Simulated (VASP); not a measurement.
# EuSb (P1) in VASP: single point with PBE

Aim: the single point of EuSb with PBE.

All numbers are computed with VASP 6.6.1; they aren't measurements. Logs are shortened: lines on timing, memory, paths and dates and some standing lists are left out, and cuts for length are marked.

## Step 1: The cell of the first run

The typed cell holds 4 atoms: a = 4.223 Å, b = 3.785 Å, c = 7.582 Å, α = 89.75°, β = 89.95°, γ = 89.99°.

## Step 2: Single point, PBE, collinear spin, ferromagnetic start

The input, INCAR:

```
SYSTEM = EuSb
  PREC = Accurate
  ENCUT = 520
  EDIFF = 1E-7
  ISMEAR = 0
  SIGMA = 0.05
  LREAL = .False.
  LASPH = .True.
  NELM = 150
  ALGO = Normal
  ISIF = 2
  LWAVE = .False.
  LCHARG = .False.
  ISPIN = 2
  MAGMOM = 7.44 7.44 0 0
  LORBIT = 11
  LMAXMIX = 6
  GGA = PE
  NBANDS = 34
```

The input, KPOINTS:

```
Automatic mesh
0
Gamma
  6 6 3
  0 0 0
```

The input, POSCAR:

```
EuSb
1.0
    4.2227184509      0.0004931038      0.0017877229
    0.0004931038      3.7847686817      0.0081013303
    0.0035754457      0.0162026607      7.5817812635
Eu Sb
2 2
Direct
    0.0101246200      0.0079538021      0.0020775715
    0.0081138767      0.0076047558      0.5023924822
    0.5092430862      0.5087316094      0.2523094057
    0.5091072590      0.5081040584      0.7524240770
```

Potentials or basis: VASP PAW PBE potentials, release 64 (Eu, Sb).

On the command line:

```console
$ cat potpaw_PBE.64/Eu/POTCAR potpaw_PBE.64/Sb/POTCAR > POTCAR
$ mpirun -np 1 vasp_std > vasp.out
```

OUTCAR:

```text
SYSTEM = EuSb
   PREC = Accurate
   ENCUT = 520
   EDIFF = 1E-7
   ISMEAR = 0
   LREAL = .False.
   LASPH = .True.
   NELM = 150
   ISIF = 2
   ISPIN = 2
   LORBIT = 11
   GGA = PE

 ion  position               nearest neighbor table
   1  0.010  0.008  0.002-   4 3.40   3 3.40   3 3.41   4 3.41   4 3.41   3 3.42   4 3.42   3 3.42

   2  0.008  0.008  0.502-   4 3.40   3 3.41   4 3.41   3 3.41   3 3.41   4 3.41   3 3.41   4 3.42

   3  0.509  0.509  0.252-   1 3.40   2 3.41   1 3.41   2 3.41   2 3.41   2 3.41   1 3.42   1 3.42

   4  0.509  0.508  0.752-   1 3.40   2 3.40   1 3.41   2 3.41   1 3.41   2 3.41   1 3.42   2 3.42

  LATTYP: Found a triclinic cell.
 ALAT       =     7.5817994195
 B/A-ratio  =     0.4991924970
 C/A-ratio  =     0.5569547049
 COS(alpha) =     0.0002479660
 COS(beta)  =     0.0008951895
 COS(gamma) =     0.0042776020

  Lattice vectors:

 A1 = (  -0.0035754457,  -0.0162026607,  -7.5817812635)
 A2 = (  -0.0004931038,  -3.7847686817,  -0.0081013303)
 A3 = (  -4.2227184509,  -0.0004931038,  -0.0017877229)

Analysis of symmetry for initial positions (statically):
=====================================================================
 Subroutine PRICEL returns:
 Original cell was already a primitive cell.

 Routine SETGRP: Setting up the symmetry group for a
 triclinic supercell.

 Subroutine GETGRP returns: Found  1 space group operations
 (whereof  1 operations were pure point group operations)
 out of a pool of  2 trial point group operations.

The static configuration has the point symmetry C_1 .

Analysis of symmetry for dynamics (positions and initial velocities):
=====================================================================
 Subroutine PRICEL returns:
 Original cell was already a primitive cell.

 Routine SETGRP: Setting up the symmetry group for a
 triclinic supercell.

 Subroutine GETGRP returns: Found  1 space group operations
 (whereof  1 operations were pure point group operations)
 out of a pool of  2 trial point group operations.

The dynamic configuration has the point symmetry C_1 .

Analysis of structural, dynamic, and magnetic symmetry:
=====================================================================
 Subroutine PRICEL returns:
 Original cell was already a primitive cell.

 Routine SETGRP: Setting up the symmetry group for a
 triclinic supercell.

 Subroutine GETGRP returns: Found  1 space group operations
 (whereof  1 operations were pure point group operations)
 out of a pool of  2 trial point group operations.

The overall configuration has the point symmetry C_1 .

 Subroutine INISYM returns: Found  1 space group operations
 (whereof  1 operations are pure point group operations),
 and found     1 'primitive' translations

----------------------------------------------------------------------------------------

                                     Primitive cell

  volume of cell :     121.1715

  direct lattice vectors                    reciprocal lattice vectors
     4.222718451  0.000493104  0.001787723     0.236814324 -0.000030615 -0.000111612
     0.000493104  3.784768682  0.008101330    -0.000030615  0.264218153 -0.000564633
     0.003575446  0.016202661  7.581781263    -0.000055806 -0.000282317  0.131895756

  length of vectors
     4.222718858  3.784777384  7.581799420     0.236814352  0.264218758  0.131896070

  position of ions in fractional coordinates (direct lattice)
     0.010124620  0.007953802  0.002077572
     0.008113877  0.007604756  0.502392482
     0.509243086  0.508731609  0.252309406
     0.509107259  0.508104058  0.752424077

  ion indices of the primitive-cell ions
   primitive index   ion index
                 1           1
                 2           2
                 3           3
                 4           4

----------------------------------------------------------------------------------------

 KPOINTS: Automatic mesh

Automatic generation of k-mesh.
 Grid dimensions read from file:
 generate k-points for:    6    6    3

 Generating k-lattice:

  Cartesian coordinates                     Fractional coordinates (reciprocal lattice)
     0.039469054 -0.000005102 -0.000018602     0.166666667 -0.000000000  0.000000000
    -0.000005102  0.044036359 -0.000094106     0.000000000  0.166666667  0.000000000
    -0.000018602 -0.000094106  0.043965252    -0.000000000 -0.000000000  0.333333333

  Length of vectors
     0.039469059  0.044036460  0.043965357

  Shift w.r.t. Gamma in fractional coordinates (k-lattice)
     0.000000000  0.000000000  0.000000000

 Subroutine IBZKPT returns following result:
 ===========================================

 Found     56 irreducible k-points:

 Following reciprocal coordinates:
            Coordinates               Weight
  0.000000  0.000000  0.000000      1.000000
  0.166667  0.000000 -0.000000      2.000000
  0.333333 -0.000000 -0.000000      2.000000
  0.500000  0.000000  0.000000      1.000000
 -0.000000  0.166667  0.000000      2.000000
  0.166667  0.166667  0.000000      2.000000
[... 16 lines left out ...]
  0.333333  0.000000  0.333333      2.000000
  0.500000  0.000000  0.333333      2.000000
 [... further k-points ...]
   k-points           NKPTS =     56   k-points in BZ     NKDIM =     56   number of bands    NBANDS=     34
   number of dos      NEDOS =    301   number of ions     NIONS =      4
   total plane-waves  NPLWV =  50176
   dimension x,y,z NGX =    32 NGY =   28 NGZ =   56
   dimension x,y,z NGXF=    64 NGYF=   56 NGZF=  112
   ions per type =               2   2
   NGX,Y,Z   is equivalent  to a cutoff of  12.60, 12.30, 12.28 a.u.
   NGXF,Y,Z  is equivalent  to a cutoff of  25.20, 24.60, 24.56 a.u.
 SYSTEM =  EuSb
   PREC   = accura    normal or accurate (medium, high low for compatibility)
   ISTART =      0    job   : 0-new  1-cont  2-samecut
   ICHARG =      2    charge: 1-file 2-atom 10-const
   ISPIN  =      2    spin polarized calculation?
   LNONCOLLINEAR =      F non collinear calculations
   LSORBIT =      F    spin-orbit coupling
   LASPH  =      T    aspherical Exc in radial PAW
   ENCUT  =  520.0 eV  38.22 Ry    6.18 a.u.   7.85  7.04 14.10*2*pi/ulx,y,z
   NELM   =    150;   NELMIN=  2; NELMDL= -5     # of ELM steps
   EDIFF  = 0.1E-06   stopping-criterion for ELM
   LREAL  =      F    real-space projection
   EDIFFG = 0.1E-05   stopping-criterion for IOM
   NSW    =      0    number of steps for IOM
   IBRION =     -1    ionic relax: 0-MD 1-quasi-New 2-CG
   NFREE  =      0    steps in history (QN), initial steepest desc. (CG)
   ISIF   =      2    stress and relaxation
   ISYM   =      2    0-nonsym 1-usesym 2-fastsym
   POTIM  = 0.5000    time-step for ionic-motion
   TEBEG  =    0.0;   TEEND  =   0.0 temperature during run
   PSTRESS=    0.0 pullay stress
   NELECT =      44.0000    total number of electrons
   NUPDOWN=      -1.0000    fix difference up-down
   EMIN   =  10.00;   EMAX   =-10.00  energy-range for DOS
   EFERMI =   0.00;   METHOD = LEGACY
   ISMEAR =     0;   SIGMA  =   0.05  broadening in eV -4-tet -1-fermi 0-gaus
   EFERMI_NEDOS =   21; number of points for ismear=-14 and -15
   IALGO  =     38    algorithm
   IMIX   =      4    mixing-type and parameters
     AMIX     =   0.40;   BMIX     =  1.00
     AMIX_MAG =   1.60;   BMIX_MAG =  1.00
  volume/ion in A,a.u.               =      30.29       204.43
  Fermi-wavevector in a.u.,A,eV,Ry     =   1.167953  2.207112 18.559913  1.364115
  Thomas-Fermi vector in A             =   2.304447
   LORBIT       =     11    0 simple, 1 ext, 2 COOP (PROOUT), +10 PAW based schemes
   GGA     = PE    functional components
   LHFCALC =     F    Hartree Fock is set to
   AEXX    =    0.0000 exact exchange contribution
   IVDW    =     0    specifies the selected vdW correction
   LEPSILON=     F    determine dielectric tensor
   LRPA    =     F    only Hartree local field effects (RPA)
 spin polarized calculation
 Gauss-broadening in eV      SIGMA  =   0.05
  energy-cutoff  :      520.00
  volume of cell :      121.17
 maximum number of plane-waves:      3298
   NGX = 15   NGY = 15   NGZ = 29

 number of electron      44.0000003 magnetization      13.4073585

 Free energy of the ion-electron system (eV)
  ---------------------------------------------------
  ext. energy  EPLUGINS =         0.00000000
  ---------------------------------------------------
  free energy    TOTEN  =       -34.78909297 eV

  energy without entropy =      -34.78524252  energy(sigma->0) =      -34.78716774

 E-fermi :   5.1471     XC(G=0):  -9.9183

 val. band max:        5.1440865208   @ k =   0.5000   0.0000   0.0000
 cond. band min:       5.1597066885   @ k =  -0.0000   0.5000  -0.0000
 fundamental gap:      0.0156201677
 Fermi energy:         5.1470761851

 spin component 1

 k-point     1 :       0.0000    0.0000    0.0000
  band No.  band energies     occupation
      1     -36.3251      1.00000
      2     -36.3087      1.00000
      3     -15.3044      1.00000
      4     -15.0179      1.00000
      5     -14.9770      1.00000
      6     -14.9593      1.00000
[... 26 lines left out ...]
     33       6.4893      0.00000
     34       8.2525      0.00000

 k-point     2 :       0.1667    0.0000   -0.0000
  band No.  band energies     occupation
      1     -36.3241      1.00000
      2     -36.3077      1.00000
      3     -15.2966      1.00000
      4     -15.0554      1.00000
      5     -15.0081      1.00000
      6     -14.9560      1.00000
[... 26 lines left out ...]
     33       6.4289      0.00000
     34       8.9017      0.00000
[... 775 lines left out ...]
     33       8.1299      0.00000
     34       8.2618      0.00000

 k-point    24 :       0.5000    0.0000    0.3333
  band No.  band energies     occupation
      1     -36.3171      1.00000
      2     -36.3089      1.00000
      3     -15.1938      1.00000
      4     -15.1488      1.00000
      5     -15.1162      1.00000
      6     -15.0304      1.00000
[... 26 lines left out ...]
     33       8.0346      0.00000
     34       8.8852      0.00000

 [... further k-points ...]

 spin component 2

 k-point     1 :       0.0000    0.0000    0.0000
  band No.  band energies     occupation
      1     -33.2726      1.00000
      2     -33.2515      1.00000
      3     -13.1733      1.00000
      4     -12.8181      1.00000
      5     -12.7612      1.00000
      6     -12.7283      1.00000
[... 26 lines left out ...]
     33       9.8264      0.00000
     34       9.8300      0.00000

 k-point     2 :       0.1667    0.0000   -0.0000
  band No.  band energies     occupation
      1     -33.2712      1.00000
      2     -33.2501      1.00000
      3     -13.1597      1.00000
      4     -12.8739      1.00000
      5     -12.8041      1.00000
      6     -12.7235      1.00000
[... 26 lines left out ...]
     33       9.6559      0.00000
     34       9.9261      0.00000
[... 775 lines left out ...]
     33       9.6959      0.00000
     34       9.7682      0.00000

 k-point    24 :       0.5000    0.0000    0.3333
  band No.  band energies     occupation
      1     -33.2618      1.00000
      2     -33.2514      1.00000
      3     -13.0202      1.00000
      4     -13.0083      1.00000
      5     -12.9558      1.00000
      6     -12.8156      1.00000
[... 26 lines left out ...]
     33       9.6869      0.00000
     34       9.7147      0.00000

 [... further k-points ...]

------------------------ aborting loop because EDIFF is reached ----------------------------------------

  FORCE on cell =-STRESS in cart. coord.  units (eV):
  Direction    XX          YY          ZZ          XY          YZ          ZX
  --------------------------------------------------------------------------------------
  -------------------------------------------------------------------------------------
  Total       -0.2083352     -0.0405663     -0.0749853     -0.0017428     -0.0135350     -0.0092125
  in kB       -2.7546889     -0.5363829     -0.9914855     -0.0230441     -0.1789650     -0.1218113
  external PRESSURE =      -1.4275191 kB  Pullay stress =       0.0000000 kB

 VOLUME and BASIS-vectors are now :
 -----------------------------------------------------------------------------
  energy-cutoff  :      520.00
  volume of cell :      121.17
      direct lattice vectors                 reciprocal lattice vectors
     4.222718451  0.000493104  0.001787723     0.236814324 -0.000030615 -0.000111612
     0.000493104  3.784768682  0.008101330    -0.000030615  0.264218153 -0.000564633
     0.003575446  0.016202661  7.581781263    -0.000055806 -0.000282317  0.131895756

 POSITION                                       TOTAL-FORCE (eV/Angst)
 -----------------------------------------------------------------------------------
      0.04276      0.03014      0.01583        -0.005201      0.004023      0.007888
      0.03606      0.03693      3.80911         0.005798      0.005010     -0.004774
      2.15154      1.92977      1.91799        -0.001452     -0.007293      0.000363
      2.15276      1.93550      5.70974         0.000856     -0.001740     -0.003477
 -----------------------------------------------------------------------------------
    total drift:                               -0.000607     -0.000230     -0.000958

  FREE ENERGIE OF THE ION-ELECTRON SYSTEM (eV)
  ---------------------------------------------------
  free  energy   TOTEN  =       -34.7890929704 eV

  energy  without entropy=      -34.7852425189  energy(sigma->0) =      -34.78716774

 total charge

# of ion       s       p       d       f       tot
--------------------------------------------------
    1        2.041   5.738   0.336   6.607  14.723
    2        2.041   5.738   0.336   6.608  14.724
    3        1.153   1.294   0.016   0.000   2.463
    4        1.153   1.294   0.016   0.000   2.463
--------------------------------------------------
tot          6.389  14.065   0.703  13.215  34.373

 magnetization (x)

# of ion       s       p       d       f       tot
--------------------------------------------------
    1       -0.008  -0.113   0.076   6.575   6.530
    2       -0.008  -0.113   0.076   6.576   6.531
    3       -0.012  -0.092   0.002   0.000  -0.102
    4       -0.012  -0.092   0.002   0.000  -0.102
--------------------------------------------------
tot         -0.040  -0.411   0.156  13.151  12.857
```

Wall time 46 min (1 thread of AMD EPYC 7R13, shared host); peak memory 0.53 GiB.

What came out:

```
Free energy                                           : -34.7891 eV
Pressure                                              : -0.1 GPa
Largest force                                         : 0.010 eV/Å
Net moment                                            : 13.41 μB per cell
Site moments                                          : Eu +6.53; Sb -0.10 μB
Valence electrons inside the program's atomic spheres : Eu 14.72; Sb 2.46
```

Forces in eV/Å, atoms in the order of the input:
```
Eu  -0.005  0.004  0.008
Eu   0.006  0.005 -0.005
Sb  -0.001 -0.007  0.000
Sb   0.001 -0.002 -0.003
```

Stress tensor (GPa, compression positive):
```
-0.28  0.00 -0.01
 0.00 -0.05 -0.02
-0.01 -0.02 -0.10
```

Caveat: spin-orbit coupling is left out, which moves the levels of the heavy elements; semilocal functionals describe open f shells poorly, which spoils levels, moments and volumes.
